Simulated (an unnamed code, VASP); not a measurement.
**One calculation of Tl, two programs**

```
Tl
1.0
     3.40140    0.00000    0.00000
    -1.70070    2.94570    0.00000
     0.00000    0.00000    5.44300
Tl
2
Direct
  0.33333 0.66667 0.25000
  0.66667 0.33333 0.75000
```

Alike in both runs: task single point; functional LDA; k mesh 17 × 17 × 10; occupations fermi-dirac, width 0.1 eV; no spin polarisation.

|  | VASP | unnamed code |
| --- | --- | --- |
| version | VASP 6.6.1 | unnamed code |
| potentials or method | VASP PAW LDA potentials, release 64 (Tl_d), cutoff 520 eV | plane waves (420 eV) with PAW, scalar-relativistic |
| valence electrons in the cell | 26 | 26 |

|  | VASP | unnamed code | unnamed code less VASP |
| --- | --- | --- | --- |
| pressure (GPa) | 0.1 | 0.0 | -0.07 |
| traceless stress, the component that is largest in VASP (GPa) | -0.15 | -0.18 | -0.023 |

LDA's correlation is that of Perdew and Zunger in VASP and of Perdew and Wang (1992) in the unnamed code.

Neither program's run includes spin-orbit coupling.

Time and hardware:

|  | VASP | unnamed code |
| --- | --- | --- |
| wall time | not given | 4.3 s |
| run on | 1 core | 2 threads |
| processor | AMD EPYC 9R45 (Zen 5) | Arm Neoverse V1 |
| launch command | `mpirun -np 1 vasp_std > vasp.out` | `dft run input.yaml --threads 2 --pin off --max-ram 5120MiB --backend cpu --events-out ev --progress --plain --runs-dir out` |

Each run was timed once on a host shared with other jobs, which can slow it. A time includes anything else that the run computed. The unnamed code was a development build. These times show the scale of the cost.
